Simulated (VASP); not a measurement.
# Si2Ge (P4/mmm) in VASP: a series of runs

Si2Ge is run at these levels: PBE; tasks: relaxation of cell and atoms.

Everything below comes from runs of VASP 6.6.1. Logs are shortened: lines on timing, memory, paths and dates and some standing lists are left out, and cuts for length are marked.

**1. The cell of the first run**

Symmetry: P4/mmm, No. 123, tetragonal system. Conventional cell: a = 3.384 Å, b = 3.384 Å, c = 4.642 Å, α = 90.00°, β = 90.00°, γ = 90.00°. Si (site symmetry 4/mmm) has 4 Ge at 2.39 Å within 3.2 Å. Within 3.1 Å of Si (site symmetry 4/mmm) lie 2 Ge at 2.32 Å. Ge (site symmetry 4/mmm) has 6 Si at 2.32 to 2.39 Å within 3.1 Å.

The cell was generated, and may not be a known phase.

**2. Relaxation of cell and atoms, PBE**

File INCAR:

```
SYSTEM = Si2Ge
PREC = Accurate
ENCUT = 500
EDIFF = 1E-7
ISMEAR = 0
SIGMA = 0.2
LREAL = .False.
LASPH = .True.
NELM = 120
ALGO = Normal
ISIF = 3
LWAVE = .False.
LCHARG = .False.
GGA = PE
IBRION = 2
NSW = 36
EDIFFG = -0.08
GGA_COMPAT = .False.
NELMIN = 4
```

File KPOINTS:

```
Automatic mesh
0
Gamma
  6 6 4
  0 0 0
```

File POSCAR:

```
Si2Ge
1.0
    3.3837362600      0.0000000000      0.0000000000
    0.0000000000      3.3837362600      0.0000000000
    0.0000000000      0.0000000000      4.6422298400
Si Ge
2 1
Direct
    0.5000000000      0.5000000000      0.5000000000
    0.0000000000      0.0000000000      0.0000000000
    0.0000000000      0.0000000000      0.5000000000
```

Potentials or basis: VASP PAW PBE potentials, release 64 (Si, Ge_d).

Command:

```sh
$ cat potpaw_PBE.64/Si/POTCAR potpaw_PBE.64/Ge_d/POTCAR > POTCAR
$ mpirun -np 1 vasp_std > vasp.out
```

OUTCAR:

```text
SYSTEM = Si2Ge
   PREC = Accurate
   ENCUT = 500
   EDIFF = 1E-7
   ISMEAR = 0
   LREAL = .False.
   LASPH = .True.
   NELM = 120
   ISIF = 3
   GGA = PE
   IBRION = 2
   NSW = 36
   EDIFFG = -0.08
   NELMIN = 4

 ion  position               nearest neighbor table
   1  0.500  0.500  0.500-   3 2.39   3 2.39   3 2.39   3 2.39
   2  0.000  0.000  0.000-   3 2.32   3 2.32
   3  0.000  0.000  0.500-   2 2.32   2 2.32   1 2.39   1 2.39   1 2.39   1 2.39

  LATTYP: Found a simple tetragonal cell.
 ALAT       =     3.3837362600
 C/A-ratio  =     1.3719242527

  Lattice vectors:

 A1 = (   3.3837362600,   0.0000000000,   0.0000000000)
 A2 = (   0.0000000000,   3.3837362600,   0.0000000000)
 A3 = (   0.0000000000,   0.0000000000,   4.6422298400)

Analysis of symmetry for initial positions (statically):
=====================================================================
 Subroutine PRICEL returns:
 Original cell was already a primitive cell.

 Routine SETGRP: Setting up the symmetry group for a
 simple tetragonal supercell.

 Subroutine GETGRP returns: Found 16 space group operations
 (whereof 16 operations were pure point group operations)
 out of a pool of 16 trial point group operations.

The static configuration has the point symmetry D_4h.

Analysis of symmetry for dynamics (positions and initial velocities):
=====================================================================
 Subroutine PRICEL returns:
 Original cell was already a primitive cell.

 Routine SETGRP: Setting up the symmetry group for a
 simple tetragonal supercell.

 Subroutine GETGRP returns: Found 16 space group operations
 (whereof 16 operations were pure point group operations)
 out of a pool of 16 trial point group operations.

The dynamic configuration has the point symmetry D_4h.

 Subroutine INISYM returns: Found 16 space group operations
 (whereof 16 operations are pure point group operations),
 and found     1 'primitive' translations

----------------------------------------------------------------------------------------

                                     Primitive cell

  volume of cell :      53.1520

  direct lattice vectors                    reciprocal lattice vectors
     3.383736260  0.000000000  0.000000000     0.295531307  0.000000000  0.000000000
     0.000000000  3.383736260  0.000000000     0.000000000  0.295531307  0.000000000
     0.000000000  0.000000000  4.642229840     0.000000000  0.000000000  0.215413720

  length of vectors
     3.383736260  3.383736260  4.642229840     0.295531307  0.295531307  0.215413720

  position of ions in fractional coordinates (direct lattice)
     0.500000000  0.500000000  0.500000000
     0.000000000  0.000000000  0.000000000
     0.000000000  0.000000000  0.500000000

  ion indices of the primitive-cell ions
   primitive index   ion index
                 1           1
                 2           2
                 3           3

----------------------------------------------------------------------------------------

 KPOINTS: Automatic mesh

Automatic generation of k-mesh.
 Grid dimensions read from file:
 generate k-points for:    6    6    4

 Generating k-lattice:

  Cartesian coordinates                     Fractional coordinates (reciprocal lattice)
     0.049255218  0.000000000  0.000000000     0.166666667  0.000000000  0.000000000
     0.000000000  0.049255218  0.000000000     0.000000000  0.166666667  0.000000000
     0.000000000  0.000000000  0.053853430     0.000000000  0.000000000  0.250000000

  Length of vectors
     0.049255218  0.049255218  0.053853430

  Shift w.r.t. Gamma in fractional coordinates (k-lattice)
     0.000000000  0.000000000  0.000000000

 Subroutine IBZKPT returns following result:
 ===========================================

 Found     30 irreducible k-points:

 Following reciprocal coordinates:
            Coordinates               Weight
  0.000000  0.000000  0.000000      1.000000
  0.166667  0.000000  0.000000      4.000000
  0.333333  0.000000  0.000000      4.000000
  0.500000  0.000000  0.000000      2.000000
  0.166667  0.166667  0.000000      4.000000
  0.333333  0.166667  0.000000      8.000000
[... 16 lines left out ...]
  0.333333  0.000000  0.500000      4.000000
  0.500000  0.000000  0.500000      2.000000
 [... further k-points ...]
   k-points           NKPTS =     30   k-points in BZ     NKDIM =     30   number of bands    NBANDS=     15
   number of dos      NEDOS =    301   number of ions     NIONS =      3
   total plane-waves  NPLWV =  28224
   dimension x,y,z NGX =    28 NGY =   28 NGZ =   36
   dimension x,y,z NGXF=    56 NGYF=   56 NGZF=   72
   ions per type =               2   1
   NGX,Y,Z   is equivalent  to a cutoff of  13.76, 13.76, 12.89 a.u.
   NGXF,Y,Z  is equivalent  to a cutoff of  27.51, 27.51, 25.78 a.u.
 SYSTEM =  Si2Ge
   PREC   = accura    normal or accurate (medium, high low for compatibility)
   ISTART =      0    job   : 0-new  1-cont  2-samecut
   ICHARG =      2    charge: 1-file 2-atom 10-const
   ISPIN  =      1    spin polarized calculation?
   LNONCOLLINEAR =      F non collinear calculations
   LSORBIT =      F    spin-orbit coupling
   LASPH  =      T    aspherical Exc in radial PAW
   ENCUT  =  500.0 eV  36.75 Ry    6.06 a.u.   6.17  6.17  8.46*2*pi/ulx,y,z
   NELM   =    120;   NELMIN=  4; NELMDL= -5     # of ELM steps
   EDIFF  = 0.1E-06   stopping-criterion for ELM
   LREAL  =      F    real-space projection
   EDIFFG = -.8E-01   stopping-criterion for IOM
   NSW    =     36    number of steps for IOM
   IBRION =      2    ionic relax: 0-MD 1-quasi-New 2-CG
   NFREE  =      1    steps in history (QN), initial steepest desc. (CG)
   ISIF   =      3    stress and relaxation
   ISYM   =      2    0-nonsym 1-usesym 2-fastsym
   POTIM  = 0.5000    time-step for ionic-motion
   TEBEG  =    0.0;   TEEND  =   0.0 temperature during run
   PSTRESS=    0.0 pullay stress
   NELECT =      22.0000    total number of electrons
   NUPDOWN=      -1.0000    fix difference up-down
   EMIN   =  10.00;   EMAX   =-10.00  energy-range for DOS
   EFERMI =   0.00;   METHOD = LEGACY
   ISMEAR =     0;   SIGMA  =   0.20  broadening in eV -4-tet -1-fermi 0-gaus
   EFERMI_NEDOS =   21; number of points for ismear=-14 and -15
   IALGO  =     38    algorithm
   IMIX   =      4    mixing-type and parameters
     AMIX     =   0.40;   BMIX     =  1.00
     AMIX_MAG =   1.60;   BMIX_MAG =  1.00
  volume/ion in A,a.u.               =      17.72       119.56
  Fermi-wavevector in a.u.,A,eV,Ry     =   1.220045  2.305551 20.252405  1.488510
  Thomas-Fermi vector in A             =   2.355276
   LORBIT       =      0    0 simple, 1 ext, 2 COOP (PROOUT), +10 PAW based schemes
   GGA     = PE    functional components
   LHFCALC =     F    Hartree Fock is set to
   AEXX    =    0.0000 exact exchange contribution
   IVDW    =     0    specifies the selected vdW correction
   LEPSILON=     F    determine dielectric tensor
   LRPA    =     F    only Hartree local field effects (RPA)
 conjugate gradient relaxation of ions
 non-spin polarized calculation
 Gauss-broadening in eV      SIGMA  =   0.20
  energy-cutoff  :      500.00
  volume of cell :       53.15
 maximum number of plane-waves:      1373
 NGX is ok and might be reduce to    28

--------------------------------------- Ionic step        1  -------------------------------------------

 number of electron      22.0000011 magnetization

 Free energy of the ion-electron system (eV)
  ---------------------------------------------------
  ext. energy  EPLUGINS =         0.00000000
  ---------------------------------------------------
  free energy    TOTEN  =       -12.26638535 eV

  energy without entropy =      -12.23822210  energy(sigma->0) =      -12.25230372

 E-fermi :   7.3475     XC(G=0): -10.5763

 val. band max:        7.3238921267   @ k =   0.3333   0.0000   0.0000
 cond. band min:       7.3574658468   @ k =   0.5000   0.5000   0.2500
 fundamental gap:      0.0335737201
 Fermi energy:         7.3474805191

 k-point     1 :       0.0000    0.0000    0.0000
  band No.  band energies     occupation
      1     -17.3800      2.00000
      2     -17.3020      2.00000
      3     -17.2888      2.00000
      4     -17.2724      2.00000
      5     -17.2724      2.00000
      6      -6.6120      2.00000
      7       1.1104      2.00000
      8       1.2080      2.00000
      9       5.1241      2.00000
     10       5.1241      2.00000
     11       6.5746      2.00000
     12       9.9399      0.00000
     13      10.7429      0.00000
     14      11.5259      0.00000
     15      11.5259      0.00000

 k-point     2 :       0.1667    0.0000    0.0000
  band No.  band energies     occupation
      1     -17.3764      2.00000
      2     -17.3057      2.00000
      3     -17.2817      2.00000
      4     -17.2755      2.00000
      5     -17.2721      2.00000
      6      -6.2753      2.00000
      7       1.1586      2.00000
      8       1.4949      2.00000
      9       2.7278      2.00000
     10       5.4741      2.00000
     11       8.0702      0.00000
     12       9.5393      0.00000
     13       9.7644      0.00000
     14      11.6021      0.00000
     15      12.0511      0.00000
[... 446 lines left out ...]
 VOLUME and BASIS-vectors are now :
 -----------------------------------------------------------------------------
  energy-cutoff  :      500.00
  volume of cell :       67.03
      direct lattice vectors                 reciprocal lattice vectors
     3.565473704  0.000000000  0.000000000     0.280467641  0.000000000  0.000000000
     0.000000000  3.565473704  0.000000000     0.000000000  0.280467641  0.000000000
     0.000000000  0.000000000  5.272419868    -0.000000000  0.000000000  0.189666230

 POSITION                                       TOTAL-FORCE (eV/Angst)
 -----------------------------------------------------------------------------------
      1.78274      1.78274      2.63621         0.000000      0.000000      0.000000
      0.00000      0.00000      0.00000         0.000000      0.000000      0.000000
      0.00000      0.00000      2.63621         0.000000      0.000000      0.000000
 -----------------------------------------------------------------------------------
    total drift:                               -0.000000     -0.000000      0.000000

  FREE ENERGIE OF THE ION-ELECTRON SYSTEM (eV)
  ---------------------------------------------------
  free  energy   TOTEN  =       -12.6927081048 eV

  energy  without entropy=      -12.6710782341  energy(sigma->0) =      -12.68189317

--------------------------------------- Ionic step        3  -------------------------------------------

 number of electron      21.9999998 magnetization

 Free energy of the ion-electron system (eV)
  ---------------------------------------------------
  ext. energy  EPLUGINS =         0.00000000
  ---------------------------------------------------
  free energy    TOTEN  =       -12.73971870 eV

  energy without entropy =      -12.72365577  energy(sigma->0) =      -12.73168723

 E-fermi :   5.5306     XC(G=0):  -9.8672

 val. band max:        5.4394821308   @ k =   0.3333   0.1667   0.0000
 cond. band min:       5.6376993968   @ k =   0.5000   0.5000   0.0000
 fundamental gap:      0.1982172660
 Fermi energy:         5.5306315196

 k-point     1 :       0.0000    0.0000    0.0000
  band No.  band energies     occupation
      1     -18.9292      2.00000
      2     -18.8792      2.00000
      3     -18.8672      2.00000
      4     -18.8663      2.00000
      5     -18.8663      2.00000
      6      -7.1136      2.00000
      7      -0.9325      2.00000
      8       0.3148      2.00000
      9       3.8265      2.00000
     10       3.8265      2.00000
     11       4.5560      2.00000
     12       8.6679      0.00000
     13       8.7452      0.00000
     14       9.1012      0.00000
     15       9.1012      0.00000

 k-point     2 :       0.1667    0.0000    0.0000
  band No.  band energies     occupation
      1     -18.9268      2.00000
      2     -18.8817      2.00000
      3     -18.8683      2.00000
      4     -18.8661      2.00000
      5     -18.8626      2.00000
      6      -6.8011      2.00000
      7      -0.7949      2.00000
      8       0.5856      2.00000
      9       1.3295      2.00000
     10       4.1550      2.00000
     11       6.2613      0.00000
     12       7.4957      0.00000
     13       7.7115      0.00000
     14       9.2078      0.00000
     15      10.5407      0.00000
[... 409 lines left out ...]
 VOLUME and BASIS-vectors are now :
 -----------------------------------------------------------------------------
  energy-cutoff  :      500.00
  volume of cell :       62.81
      direct lattice vectors                 reciprocal lattice vectors
     3.512904694  0.000000000  0.000000000     0.284664711  0.000000000  0.000000000
     0.000000000  3.512904694  0.000000000     0.000000000  0.284664711  0.000000000
     0.000000000  0.000000000  5.090132359    -0.000000000  0.000000000  0.196458546

 POSITION                                       TOTAL-FORCE (eV/Angst)
 -----------------------------------------------------------------------------------
      1.75645      1.75645      2.54507         0.000000      0.000000      0.000000
      0.00000      0.00000      0.00000         0.000000      0.000000      0.000000
      0.00000      0.00000      2.54507         0.000000      0.000000      0.000000
 -----------------------------------------------------------------------------------
    total drift:                               -0.000000     -0.000000      0.000000

  FREE ENERGIE OF THE ION-ELECTRON SYSTEM (eV)
  ---------------------------------------------------
  free  energy   TOTEN  =       -12.7397186994 eV

  energy  without entropy=      -12.7236557698  energy(sigma->0) =      -12.73168723

 reached required accuracy - stopping structural energy minimisation
```

Wall time 60 s (1 thread of Intel Xeon (Emerald Rapids), shared host); peak memory 0.18 GiB.

What came out:

```
Free energy                           : -12.7397 eV
Relaxed volume                        : 20.94 Å³/atom
Relaxed cell                          : a = 3.513 Å, b = 3.513 Å, c = 5.090 Å, α = 90.00°, β = 90.00°, γ = 90.00°
Space group after relaxing (to 0.1 Å) : P4/mmm (No. 123)
Energy gained by relaxing             : 157.8 meV/atom
Ionic steps                           : 3
Pressure after relaxing               : 0.0 GPa
Band gap on the k mesh                : zero (bands 11 and 12 overlap by 3.25 eV)
```

Step by step:
```tsv
step	energy change (eV)	largest force (eV/Å)	pressure (GPa)	volume (Å³)
1	0.0000	0.0000	15.19	53.15
2	-0.4263	0.0000	-3.23	67.03
3	-0.4733	0.0000	0.02	62.81
```

Final structure:
```cif
data_structure
_symmetry_space_group_name_H-M 'P 1'
_symmetry_Int_Tables_number 1
_cell_length_a 3.5129
_cell_length_b 3.5129
_cell_length_c 5.0901
_cell_angle_alpha 90.000
_cell_angle_beta 90.000
_cell_angle_gamma 90.000
_cell_volume 62.81
loop_
_atom_site_label
_atom_site_type_symbol
_atom_site_fract_x
_atom_site_fract_y
_atom_site_fract_z
_atom_site_occupancy
Si1 Si 0.50000 0.50000 0.50000 1
Si2 Si 0.00000 0.00000 0.00000 1
Ge1 Ge 0.00000 0.00000 0.50000 1
```

Levels at points of the mesh, in eV from the Fermi level:
```csv
k point,band 9,band 10,band 11,band 12,band 13,band 14
"(0.00, 0.00, 0.00)",-1.70,-1.70,-0.97,3.14,3.21,3.57
"(0.50, 0.00, 0.00)",-3.63,-1.27,-0.70,0.75,1.77,3.41
"(0.50, 0.50, 0.00)",-5.61,-3.14,-2.62,0.11,0.11,1.07
"(0.00, 0.00, 0.50)",-1.46,-1.42,0.21,1.96,2.37,2.37
"(0.50, 0.00, 0.50)",-3.48,1.26,1.63,1.86,2.66,3.12
"(0.50, 0.50, 0.50)",-5.33,-5.33,-1.45,-1.45,-0.11,3.62
```

Caveat: the volume moved by over 15 % at a fixed basis, so the end points are rough.

(Part 1 of 2 ends here.)

The gap in the log of VASP goes by the Fermi energy; the results here count the filled bands.